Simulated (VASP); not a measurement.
# InAs (P-6m2) in VASP: further runs, part 2 of 2

VASP 6.6.1.

## (4) Single point, HF

This run uses another cell than the first one, of 30.29 Å³/atom.

POSCAR

```
InAs
1.0
    4.8730430852      0.0000000000      0.0000000000
   -2.4365215426      4.2201791055      0.0000000000
    0.0000000000      0.0000000000      2.9459984427
In As
1 1
Direct
    0.0000000000      0.0000000000      0.0000000000
    0.6666666667      0.3333333333      0.0000000000
```

INCAR.step1

```
SYSTEM = InAs
  PREC = Accurate
  ENCUT = 400
  EDIFF = 1E-5
  ISMEAR = -1
  SIGMA = 0.05
  LREAL = .FALSE.
  LASPH = .TRUE.
  NELM = 120
  ALGO = Normal
  ISIF = 2
  LWAVE = .TRUE.
  LCHARG = .FALSE.
  NBANDS = 21
  GGA = PE
  GGA_COMPAT = .FALSE.
```

INCAR.step2

```
SYSTEM = InAs
  PREC = Accurate
  ENCUT = 400
  EDIFF = 1E-6
  ISMEAR = -1
  SIGMA = 0.05
  LREAL = .FALSE.
  LASPH = .TRUE.
  NELM = 120
  ALGO = Normal
  ISIF = 2
  LWAVE = .FALSE.
  LCHARG = .FALSE.
  GGA = PE
  LHFCALC = .TRUE.
  AEXX = 1.0
  ALDAC = 0.0
  AGGAC = 0.0
  PRECFOCK = Normal
  NBANDS = 21
  ISTART = 1
  GGA_COMPAT = .FALSE.
```

KPOINTS

```
regular mesh
0
G
  4 4 5
  0 0 0
```

Potentials or basis: VASP PAW PBE potentials, release 64 (In_d, As_d).

Command:

```console
cat potpaw_PBE.64/In_d/POTCAR potpaw_PBE.64/As_d/POTCAR > POTCAR
cp INCAR.step1 INCAR
mpirun -np 1 vasp_std > vasp.out
cp INCAR.step2 INCAR
mpirun -np 1 vasp_std > vasp.out
```

OUTCAR:

```text
SYSTEM = InAs
   PREC = Accurate
   ENCUT = 400
   EDIFF = 1E-6
   ISMEAR = -1
   LREAL = .FALSE.
   LASPH = .TRUE.
   NELM = 120
   ISIF = 2
   GGA = PE
   LHFCALC = .TRUE.
   AEXX = 1.0
   PRECFOCK = Normal
   ISTART = 1

 ion  position               nearest neighbor table
   1  0.000  0.000  0.000-   2 2.81   2 2.81   2 2.81
   2  0.667  0.333  0.000-   1 2.81   1 2.81   1 2.81

  LATTYP: Found a hexagonal cell.
 ALAT       =     4.8730430852
 C/A-ratio  =     0.6045500504

  Lattice vectors:
[... 468 lines left out ...]

------------------------ aborting loop because EDIFF is reached ----------------------------------------

  FORCE on cell =-STRESS in cart. coord.  units (eV):
  Direction    XX          YY          ZZ          XY          YZ          ZX
  --------------------------------------------------------------------------------------
  -------------------------------------------------------------------------------------
  Total       -0.1462490     -0.1462490     -0.0954309      0.0000000     -0.0000000      0.0000000
  in kB       -3.8675855     -3.8675855     -2.5236898      0.0000000     -0.0000000      0.0000000
  external PRESSURE =      -3.4196202 kB  Pullay stress =       0.0000000 kB

 VOLUME and BASIS-vectors are now :
 -----------------------------------------------------------------------------
  energy-cutoff  :      400.00
  volume of cell :       60.58
      direct lattice vectors                 reciprocal lattice vectors
     4.873043085  0.000000000  0.000000000     0.205210580  0.118478384  0.000000000
    -2.436521543  4.220179105  0.000000000     0.000000000  0.236956768  0.000000000
     0.000000000  0.000000000  2.945998443     0.000000000  0.000000000  0.339443492

 POSITION                                       TOTAL-FORCE (eV/Angst)
 -----------------------------------------------------------------------------------
      0.00000      0.00000      0.00000         0.000000      0.000000      0.000000
      2.43652      1.40673      0.00000        -0.000000      0.000000      0.000000
 -----------------------------------------------------------------------------------
    total drift:                               -0.000024      0.000045     -0.000000

  FREE ENERGIE OF THE ION-ELECTRON SYSTEM (eV)
  ---------------------------------------------------
  free  energy   TOTEN  =       -13.5377609513 eV

  energy  without entropy=      -13.5310019304  energy(sigma->0) =      -13.53438144
```

OUTCAR.step1:

```text
SYSTEM = InAs
   PREC = Accurate
   ENCUT = 400
   EDIFF = 1E-5
   ISMEAR = -1
   LREAL = .FALSE.
[... 496 lines left out ...]
      0.00000      0.00000      0.00000         0.000000     -0.000000      0.000000
      2.43652      1.40673      0.00000        -0.000000      0.000000      0.000000
 -----------------------------------------------------------------------------------
    total drift:                               -0.000008      0.000005     -0.000000

  FREE ENERGIE OF THE ION-ELECTRON SYSTEM (eV)
  ---------------------------------------------------
  free  energy   TOTEN  =        -6.7814586433 eV

  energy  without entropy=       -6.7644778017  energy(sigma->0) =       -6.77296822
```

OSZICAR.step1:

```text
N       E                     dE             d eps       ncg     rms          rms(c)
DAV:   1     0.218584182530E+03    0.21858E+03   -0.11481E+04   578   0.441E+03
DAV:   2     0.244300282083E+02   -0.19415E+03   -0.18892E+03   509   0.753E+02
DAV:   3    -0.532577256461E+01   -0.29756E+02   -0.29488E+02   564   0.154E+02
DAV:   4    -0.679273450560E+01   -0.14670E+01   -0.14646E+01   599   0.395E+01
DAV:   5    -0.684380640115E+01   -0.51072E-01   -0.51069E-01   686   0.750E+00    0.327E+00
DAV:   6    -0.679290191021E+01    0.50904E-01   -0.11506E-01   690   0.427E+00    0.193E+00
DAV:   7    -0.678107156163E+01    0.11830E-01   -0.29381E-02   733   0.170E+00    0.540E-01
DAV:   8    -0.678091744573E+01    0.15412E-03   -0.45555E-03   594   0.517E-01    0.112E-01
DAV:   9    -0.678131815689E+01   -0.40071E-03   -0.98758E-04   549   0.309E-01    0.418E-02
DAV:  10    -0.678142580240E+01   -0.10765E-03   -0.15526E-04   544   0.957E-02    0.150E-02
DAV:  11    -0.678145189798E+01   -0.26096E-04   -0.40169E-05   443   0.586E-02    0.859E-03
DAV:  12    -0.678145864326E+01   -0.67453E-05   -0.10225E-05   438   0.228E-02
   1 F= -.67814586E+01 E0= -.67729682E+01  d E =-.169808E-01
```

It took 11 min on 1 thread of Intel Xeon 6975P-C (Granite Rapids), shared host; peak memory 0.16 GiB.

Results:

| Item | Value |
| --- | --- |
| Free energy | -13.5378 eV |
| Pressure | -0.3 GPa |
| Band gap on the k mesh | zero (bands 14 and 15 overlap by 4.41 eV) |

Stress tensor (GPa, compression positive):
```
-0.39  0.00  0.00
 0.00 -0.39  0.00
 0.00  0.00 -0.25
```

Levels at points of the mesh, in eV from the Fermi level:
```csv
k point,band 11,band 12,band 13,band 14,band 15,band 16,band 17,band 18
"(0.00, 0.00, 0.00)",-18.69,-6.46,-5.10,-5.10,5.66,5.66,9.06,9.59
"(0.50, 0.00, 0.00)",-17.82,-11.31,-6.13,-1.47,8.30,10.04,10.48,11.32
```

Caveat: the k points lie up to 0.43 Å⁻¹ apart, too coarse for converged energies and pressures of a metal; the PAW data sets were made with another functional, which shifts forces and pressure a little; spin-orbit coupling is left out, which moves the levels of the heavy elements.

## (5) The runs side by side

```csv
task,level,potentials or basis,cell,cutoff (eV),share of exact exchange,gap on the mesh (eV),pressure (GPa),relaxed volume (Å³/atom)
relaxation of cell and atoms,PBEsol-based global hybrid with 25 % exact exchange,"VASP PAW PBE potentials, release 64 (In_d, As)","relaxed from a = 4.731, b = 4.731, c = 2.911 Å, angles 90.0, 90.0, 120.0°, 2 atoms",600,0.25,none,0.0,27.13
relaxation of cell and atoms,B3LYP,"VASP PAW PBE potentials, release 64 (In_d, As)","relaxed from a = 4.731, b = 4.731, c = 2.911 Å, angles 90.0, 90.0, 120.0°, 2 atoms",600,0.2,none,0.0,30.07
single point,HF,"VASP PAW PBE potentials, release 64 (In_d, As_d)","a = 4.873, b = 4.873, c = 2.946 Å, angles 90.0, 90.0, 120.0°, 2 atoms",400,1,none,-0.3,-
```

Alike in all rows: no spin polarisation; k mesh 4 × 4 × 5; smearing fermi-dirac 0.05 eV.

Caveats: all runs use coarse meshes; the PAW data sets were made with another functional, which shifts forces and pressure a little; spin-orbit coupling is left out, which moves the levels of the heavy elements.

Absolute energies hang on the potentials; compare differences alone.
